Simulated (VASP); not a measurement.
A run of VASP 6.6.1:

Contents of INCAR:

```
SYSTEM = CsNa4Mg3
  PREC = Accurate
  ENCUT = 600
  EDIFF = 1E-6
  ISMEAR = 0
  SIGMA = 0.2
  LREAL = .False.
  LASPH = .True.
  NELM = 60
  ALGO = Normal
  ISIF = 3
  LWAVE = .False.
  LCHARG = .False.
  GGA = PE
  IBRION = 2
  NSW = 36
  EDIFFG = -0.08
```

Contents of KPOINTS:

```
regular mesh
0
Gamma
  4 4 2
  0 0 0
```

File POSCAR:

```
CsNa4Mg3
1.0
    3.8852951400      0.0000000000      0.0000000000
    0.0000000000      3.9144780600      0.0000000000
    0.0000000000      0.0000000000     10.5872842600
Cs Na Mg
1 4 3
Direct
    0.5000000000      0.5000000000      0.5000000000
    0.0000000000      0.5000000000      0.1077000000
    0.0000000000      0.5000000000      0.8923000000
    0.5000000000      0.5000000000      0.2213999900
    0.5000000000      0.5000000000      0.7786000100
    0.5000000000      0.0000000000      0.0000000000
    0.0000000000      0.0000000000      0.2992300100
    0.0000000000      0.0000000000      0.7007699900
```

Potentials or basis: VASP PAW PBE potentials, release 64 (Cs_sv, Na_pv, Mg).

The run is started by

```console
$ cat potpaw_PBE.64/Cs_sv/POTCAR potpaw_PBE.64/Na_pv/POTCAR potpaw_PBE.64/Mg/POTCAR > POTCAR
$ mpirun -np 1 vasp_std > vasp.out
```

Hardware: 1 thread of Intel(R) Xeon(R) Platinum 8488C (Sapphire Rapids) (shared host).

Problem. How long does it take, and how much memory?

Solution. Run time: 14 min on 1 thread of Intel(R) Xeon(R) Platinum 8488C (Sapphire Rapids) (shared host), peak memory 0.35 GiB. Counts: scf iterations 116, k points 18, ion steps 13.
